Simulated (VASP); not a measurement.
# LiMg3 (Fm-3m) in VASP: single point with LDA

Aim: the single point of LiMg3 with LDA.

Program: VASP 6.6.1. These are calculated values, not measurements. Logs are shortened: lines on timing, memory, paths and dates and some standing lists are left out, and cuts for length are marked.

### Step 1. The cell of the first run

The structure is cubic, space group Fm-3m (No. 225). The conventional cell has a = 6.967 Å, b = 6.967 Å, c = 6.967 Å, α = 90.00°, β = 90.00°, γ = 90.00°. Within 4.0 Å of Li (site symmetry m-3m) lie 14 Mg at 3.02 to 3.48 Å. Within 4.0 Å of Mg (site symmetry m-3m) lie 8 Mg at 3.02 Å and 6 Li at 3.48 Å. Mg (site symmetry -43m) has 4 Li at 3.02 Å and 10 Mg at 3.02 to 3.48 Å within 4.0 Å.

### Step 2. Single point, LDA

The input, INCAR:

```
PREC = Accurate
ENCUT = 750
EDIFF = 1E-6
ISMEAR = 0
SIGMA = 0.1
LREAL = F
LASPH = T
NELM = 120
ALGO = Normal
ISIF = 2
LWAVE = F
LCHARG = T
LELF = T
LVHAR = T
NBANDS = 12
GGA_COMPAT = F
```

The input, KPOINTS:

```
Automatic mesh
0
Gamma
  4 4 4
```

The input, POSCAR:

```
LiMg3
1.0
    0.0000000000      3.4836853333      3.4836853333
    3.4836853333      0.0000000000      3.4836853333
    3.4836853333      3.4836853333      0.0000000000
Li Mg
1 3
Direct
    0.5000000000      0.5000000000      0.5000000000
    0.0000000000      0.0000000000      0.0000000000
    0.2500000000      0.2500000000      0.2500000000
    0.7500000000      0.7500000000      0.7500000000
```

Potentials or basis: VASP PAW LDA potentials, release 64 (Li_sv, Mg).

Started as:

```bash
> cat potpaw_LDA.64/Li_sv/POTCAR potpaw_LDA.64/Mg/POTCAR > POTCAR
> mpirun -np 1 vasp_std > vasp.out
```

OUTCAR:

```text
PREC = Accurate
   ENCUT = 750
   EDIFF = 1E-6
   ISMEAR = 0
   LREAL = F
   LASPH = T
   NELM = 120
   ISIF = 2

 ion  position               nearest neighbor table
   1  0.500  0.500  0.500-   3 3.02   3 3.02   3 3.02   4 3.02   4 3.02   4 3.02   4 3.02   3 3.02

   2  0.000  0.000  0.000-   4 3.02   4 3.02   4 3.02   3 3.02   3 3.02   3 3.02   4 3.02   3 3.02

   3  0.250  0.250  0.250-   2 3.02   2 3.02   2 3.02   1 3.02   1 3.02   1 3.02   2 3.02   1 3.02
                             4 3.48   4 3.48   4 3.48   4 3.48   4 3.48   4 3.48
   4  0.750  0.750  0.750-   1 3.02   1 3.02   1 3.02   2 3.02   2 3.02   2 3.02   2 3.02   1 3.02
                             3 3.48   3 3.48   3 3.48   3 3.48   3 3.48   3 3.48

  LATTYP: Found a face centered cubic cell.
 ALAT       =     6.9673706666

  Lattice vectors:

 A1 = (   0.0000000000,   3.4836853333,   3.4836853333)
 A2 = (   3.4836853333,   0.0000000000,   3.4836853333)
 A3 = (   3.4836853333,   3.4836853333,   0.0000000000)

Analysis of symmetry for initial positions (statically):
=====================================================================
 Subroutine PRICEL returns:
 Original cell was already a primitive cell.

 Routine SETGRP: Setting up the symmetry group for a
 face centered cubic supercell.

 Subroutine GETGRP returns: Found 48 space group operations
 (whereof 48 operations were pure point group operations)
 out of a pool of 48 trial point group operations.

The static configuration has the point symmetry O_h .

Analysis of symmetry for dynamics (positions and initial velocities):
=====================================================================
 Subroutine PRICEL returns:
 Original cell was already a primitive cell.

 Routine SETGRP: Setting up the symmetry group for a
 face centered cubic supercell.

 Subroutine GETGRP returns: Found 48 space group operations
 (whereof 48 operations were pure point group operations)
 out of a pool of 48 trial point group operations.

The dynamic configuration has the point symmetry O_h .

 Subroutine INISYM returns: Found 48 space group operations
 (whereof 48 operations are pure point group operations),
 and found     1 'primitive' translations

----------------------------------------------------------------------------------------

                                     Primitive cell

  volume of cell :      84.5565

  direct lattice vectors                    reciprocal lattice vectors
     0.000000000  3.483685333  3.483685333    -0.143526166  0.143526166  0.143526166
     3.483685333  0.000000000  3.483685333     0.143526166 -0.143526166  0.143526166
     3.483685333  3.483685333  0.000000000     0.143526166  0.143526166 -0.143526166

  length of vectors
     4.926675045  4.926675045  4.926675045     0.248594612  0.248594612  0.248594612

  position of ions in fractional coordinates (direct lattice)
     0.500000000  0.500000000  0.500000000
     0.000000000  0.000000000  0.000000000
     0.250000000  0.250000000  0.250000000
     0.750000000  0.750000000  0.750000000

  ion indices of the primitive-cell ions
   primitive index   ion index
                 1           1
                 2           2
                 3           3
                 4           4

----------------------------------------------------------------------------------------

 KPOINTS: Automatic mesh

Automatic generation of k-mesh.
 Grid dimensions read from file:
 generate k-points for:    4    4    4

 Generating k-lattice:

  Cartesian coordinates                     Fractional coordinates (reciprocal lattice)
    -0.035881542  0.035881542  0.035881542     0.250000000  0.000000000  0.000000000
     0.035881542 -0.035881542  0.035881542     0.000000000  0.250000000  0.000000000
     0.035881542  0.035881542 -0.035881542     0.000000000  0.000000000  0.250000000

  Length of vectors
     0.062148653  0.062148653  0.062148653

  Shift w.r.t. Gamma in fractional coordinates (k-lattice)
     0.000000000  0.000000000  0.000000000

 Subroutine IBZKPT returns following result:
 ===========================================

 Found      8 irreducible k-points:

 Following reciprocal coordinates:
            Coordinates               Weight
  0.000000  0.000000  0.000000      1.000000
  0.250000  0.000000  0.000000      8.000000
  0.500000  0.000000  0.000000      4.000000
  0.250000  0.250000  0.000000      6.000000
  0.500000  0.250000  0.000000     24.000000
 -0.250000  0.250000  0.000000     12.000000
  0.500000  0.500000  0.000000      3.000000
 -0.250000  0.500000  0.250000      6.000000
   k-points           NKPTS =      8   k-points in BZ     NKDIM =      8   number of bands    NBANDS=     12
   number of dos      NEDOS =    301   number of ions     NIONS =      4
   total plane-waves  NPLWV = 110592
   dimension x,y,z NGX =    48 NGY =   48 NGZ =   48
   dimension x,y,z NGXF=    96 NGYF=   96 NGZF=   96
   ions per type =               1   3
   NGX,Y,Z   is equivalent  to a cutoff of  16.20, 16.20, 16.20 a.u.
   NGXF,Y,Z  is equivalent  to a cutoff of  32.39, 32.39, 32.39 a.u.
 SYSTEM =  unknown system
   PREC   = accura    normal or accurate (medium, high low for compatibility)
   ISTART =      0    job   : 0-new  1-cont  2-samecut
   ICHARG =      2    charge: 1-file 2-atom 10-const
   ISPIN  =      1    spin polarized calculation?
   LNONCOLLINEAR =      F non collinear calculations
   LSORBIT =      F    spin-orbit coupling
   LASPH  =      T    aspherical Exc in radial PAW
   ENCUT  =  750.0 eV  55.12 Ry    7.42 a.u.  11.00 11.00 11.00*2*pi/ulx,y,z
   NELM   =    120;   NELMIN=  2; NELMDL= -5     # of ELM steps
   EDIFF  = 0.1E-05   stopping-criterion for ELM
   LREAL  =      F    real-space projection
[... 7 lines left out ...]
   TEBEG  =    0.0;   TEEND  =   0.0 temperature during run
   PSTRESS=    0.0 pullay stress
   NELECT =       9.0000    total number of electrons
   NUPDOWN=      -1.0000    fix difference up-down
   EMIN   =  10.00;   EMAX   =-10.00  energy-range for DOS
   EFERMI =   0.00;   METHOD = LEGACY
   ISMEAR =     0;   SIGMA  =   0.10  broadening in eV -4-tet -1-fermi 0-gaus
   EFERMI_NEDOS =   21; number of points for ismear=-14 and -15
   IALGO  =     38    algorithm
   IMIX   =      4    mixing-type and parameters
     AMIX     =   0.40;   BMIX     =  1.00
     AMIX_MAG =   1.60;   BMIX_MAG =  1.00
  volume/ion in A,a.u.               =      21.14       142.65
  Fermi-wavevector in a.u.,A,eV,Ry     =   0.775842  1.466129  8.189771  0.601931
  Thomas-Fermi vector in A             =   1.878195
   LORBIT       =      0    0 simple, 1 ext, 2 COOP (PROOUT), +10 PAW based schemes
   GGA     = CA    functional components
   LHFCALC =     F    Hartree Fock is set to
   AEXX    =    0.0000 exact exchange contribution
   IVDW    =     0    specifies the selected vdW correction
   LEPSILON=     F    determine dielectric tensor
   LRPA    =     F    only Hartree local field effects (RPA)
 non-spin polarized calculation
 Gauss-broadening in eV      SIGMA  =   0.10
  energy-cutoff  :      750.00
  volume of cell :       84.56
 maximum number of plane-waves:      3984
 NGX is ok and might be reduce to    48

 number of electron       8.9999998 magnetization

 Free energy of the ion-electron system (eV)
  ---------------------------------------------------
  ext. energy  EPLUGINS =         0.00000000
  ---------------------------------------------------
  free energy    TOTEN  =        -7.56098628 eV

  energy without entropy =       -7.54949971  energy(sigma->0) =       -7.55524300

 E-fermi :   2.5235     XC(G=0):  -8.5153

 val. band max:        2.1558883004   @ k =   0.2500   0.2500   0.0000
 cond. band min:       2.5550854036   @ k =   0.2500   0.2500   0.0000
 fundamental gap:      0.3991971033
 Fermi energy:         2.5234977848

 k-point     1 :       0.0000    0.0000    0.0000
  band No.  band energies     occupation
      1     -43.3737      2.00000
      2      -4.1968      2.00000
      3       3.9683      0.00000
      4       3.9683      0.00000
      5       3.9683      0.00000
      6       4.0660      0.00000
      7       4.0660      0.00000
      8       4.0660      0.00000
      9       5.9140      0.00000
     10       6.6794      0.00000
     11       6.6794      0.00000
     12       6.6794      0.00000

 k-point     2 :       0.2500    0.0000    0.0000
  band No.  band energies     occupation
      1     -43.3738      2.00000
      2      -3.6552      2.00000
      3       0.7111      2.00000
      4       3.1238      0.00000
      5       3.1238      0.00000
      6       4.5601      0.00000
      7       4.5601      0.00000
      8       4.6205      0.00000
      9       5.9921      0.00000
     10       5.9921      0.00000
     11       6.0822      0.00000
     12       8.1830      0.00000

 k-point     3 :       0.5000    0.0000    0.0000
  band No.  band energies     occupation
      1     -43.3737      2.00000
      2      -2.3379      2.00000
      3      -1.6338      2.00000
      4       3.2660      0.00000
      5       3.2660      0.00000
      6       3.3472      0.00000
      7       3.3472      0.00000
      8       4.3792      0.00000
      9       5.8661      0.00000
     10       8.7136      0.00000
     11       8.7136      0.00000
     12       9.3927      0.00000
[... 46 lines left out ...]
 k-point     7 :       0.5000    0.5000    0.0000
  band No.  band energies     occupation
      1     -43.3738      2.00000
      2      -1.5376      2.00000
      3      -1.0802      2.00000
      4       1.1614      2.00000
      5       1.1614      2.00000
      6       1.8177      2.00000
      7       2.9436      0.00000
      8       9.1554      0.00000
      9       9.1554      0.00000
     10       9.5188      0.00000
     11       9.5188      0.00000
     12       9.8528      0.00000

 k-point     8 :      -0.2500    0.5000    0.2500
  band No.  band energies     occupation
      1     -43.3737      2.00000
      2      -0.8610      2.00000
      3      -0.7820      2.00000
      4      -0.7820      2.00000
      5       0.3327      2.00000
      6       5.1475      0.00000
      7       5.1475      0.00000
      8       5.1573      0.00000
      9       5.8172      0.00000
     10       9.8245      0.00000
     11       9.8599      0.00000
     12       9.8599      0.00000

------------------------ aborting loop because EDIFF is reached ----------------------------------------

  FORCE on cell =-STRESS in cart. coord.  units (eV):
  Direction    XX          YY          ZZ          XY          YZ          ZX
  --------------------------------------------------------------------------------------
  -------------------------------------------------------------------------------------
  Total       -0.7263567     -0.7263567     -0.7263567      0.0000000     -0.0000000      0.0000000
  in kB      -13.7630209    -13.7630209    -13.7630209      0.0000000     -0.0000000      0.0000000
  external PRESSURE =     -13.7630209 kB  Pullay stress =       0.0000000 kB

 VOLUME and BASIS-vectors are now :
 -----------------------------------------------------------------------------
  energy-cutoff  :      750.00
  volume of cell :       84.56
      direct lattice vectors                 reciprocal lattice vectors
     0.000000000  3.483685333  3.483685333    -0.143526166  0.143526166  0.143526166
     3.483685333  0.000000000  3.483685333     0.143526166 -0.143526166  0.143526166
     3.483685333  3.483685333  0.000000000     0.143526166  0.143526166 -0.143526166

 POSITION                                       TOTAL-FORCE (eV/Angst)
 -----------------------------------------------------------------------------------
      3.48369      3.48369      3.48369        -0.000000     -0.000000     -0.000000
      0.00000      0.00000      0.00000        -0.000000     -0.000000      0.000000
      1.74184      1.74184      1.74184         0.000000      0.000000      0.000000
      5.22553      5.22553      5.22553         0.000000     -0.000000     -0.000000
 -----------------------------------------------------------------------------------
    total drift:                               -0.000000     -0.000000     -0.000000

  FREE ENERGIE OF THE ION-ELECTRON SYSTEM (eV)
  ---------------------------------------------------
  free  energy   TOTEN  =        -7.5609862803 eV

  energy  without entropy=       -7.5494997117  energy(sigma->0) =       -7.55524300
```

Run time: 25 s. Hardware: 1 thread of Intel Xeon 8481C, shared host; peak memory 0.25 GiB.

Results:

```yaml
Free_energy: -7.5610 eV
Pressure: -1.4 GPa
Band_gap_on_the_k_mesh: zero (an odd number of electrons rules out a gap without spin polarisation)
```

Levels at points of the mesh, in eV from the Fermi level:
```csv
k point,band 1,band 2,band 3,band 4,band 5,band 6,band 7,band 8,band 9
"(0.00, 0.00, 0.00)",-45.90,-6.72,1.44,1.44,1.44,1.54,1.54,1.54,3.39
"(0.50, 0.00, 0.00)",-45.90,-4.86,-4.16,0.74,0.74,0.82,0.82,1.86,3.34
"(0.50, 0.50, 0.00)",-45.90,-4.06,-3.60,-1.36,-1.36,-0.71,0.42,6.63,6.63
```

Caveat: the k points lie up to 0.39 Å⁻¹ apart, too coarse for converged energies and pressures of a metal.

The gap in the log of VASP goes by the Fermi energy; the results here count the filled bands.